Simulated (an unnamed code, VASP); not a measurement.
# One calculation of Hf, two programs

Contents of POSCAR:

```
Hf
1.0
   -1.8050000000      1.8050000000      1.8050000000
    1.8050000000     -1.8050000000      1.8050000000
    1.8050000000      1.8050000000     -1.8050000000
Hf
1
Direct
    0.0000000000      0.0000000000      0.0000000000
```

The input INCAR.step1:

```
  PREC = Accurate
  ENCUT = 520
  EDIFF = 1E-5
  ISMEAR = -1
  SIGMA = 0.05
  LREAL = F
  LASPH = T
  NELM = 150
  ALGO = Normal
  ISIF = 2
  LWAVE = T
  LCHARG = F
  MAGMOM = 0 0 0
  LORBIT = 11
  LSORBIT = T
  GGA_COMPAT = F
  LORBMOM = T
  LMAXMIX = 4
  GGA = PE
  NBANDS = 21
```

Contents of INCAR.step2:

```
  PREC = Accurate
  ENCUT = 520
  EDIFF = 1E-7
  ISMEAR = -1
  SIGMA = 0.05
  LREAL = F
  LASPH = T
  NELM = 150
  ALGO = Normal
  ISIF = 2
  LWAVE = F
  LCHARG = F
  MAGMOM = 0 0 0
  LORBIT = 11
  LSORBIT = T
  GGA_COMPAT = F
  LORBMOM = T
  LMAXMIX = 4
  GGA = PE
  LHFCALC = T
  AEXX = 0.25
  PRECFOCK = Normal
  ISTART = 1
  NBANDS = 21
```

File KPOINTS:

```
Automatic mesh
0
Gamma
  4 4 4
```

File input:

```
crystal:
  lattice:
    - [-1.805, 1.805, 1.805]
    - [1.805, -1.805, 1.805]
    - [1.805, 1.805, -1.805]
  atoms:
    - { symbol: Hf, position: [0.0, 0.0, 0.0] }
hamiltonian:
  xc: pbe0
  pseudopotentials: { kind: paw_fr }
magnetization:
  noncollinear: true
  spin_orbit: true
kpoints:
  mp_grid: { grid: [4, 4, 4] }
scf:
  occupations: { method: fermi_dirac, width: 0.05 }
output:
  forces: true
  stress: true
  eigenvalues: true
  write_density: true
  write_potential: true
  elf: true
  volumetric_format: npy
```

Alike in both runs: task single point; functional PBE0; k mesh 4 × 4 × 4; occupations fermi-dirac, width 0.05 eV; non-collinear spin, spin-orbit coupling.

|  | VASP | unnamed code |
| --- | --- | --- |
| version | VASP 6.6.1 | unnamed code |
| potentials or method | VASP PAW PBE potentials, release 64 (Hf_pv) | unnamed-code PAW |
| plane-wave cutoff (eV) | 520 | 420 |
| valence electrons in the cell | 10 | 26 |

```tsv
	VASP	unnamed code	unnamed code less VASP
pressure (GPa)	-6.2	-4.4	+1.78
net moment per atom (μB)	0.09	0.00	-0.094
```

VASP's potentials hold 10 valence electrons a cell and the unnamed code's 26, so a difference there can come from the potentials and not from the codes.

The k mesh is coarse, so the values compare programs but aren't converged.

Time and hardware:

|  | VASP | unnamed code |
| --- | --- | --- |
| wall time | not given | 30 s |
| run on | 1 core | 2 threads |
| processor | AMD EPYC 7R13 (Zen 3) | AMD EPYC 7R13 (Zen 3) |
| GPUs | none | 1 NVIDIA H100 GPU |
| launch command | `mpirun -np 1 vasp_ncl > vasp.out` | not recorded |

Each time is that of a single run on a host shared with other jobs, which can slow it. A time includes anything else that the run computed. The unnamed code was a development build.
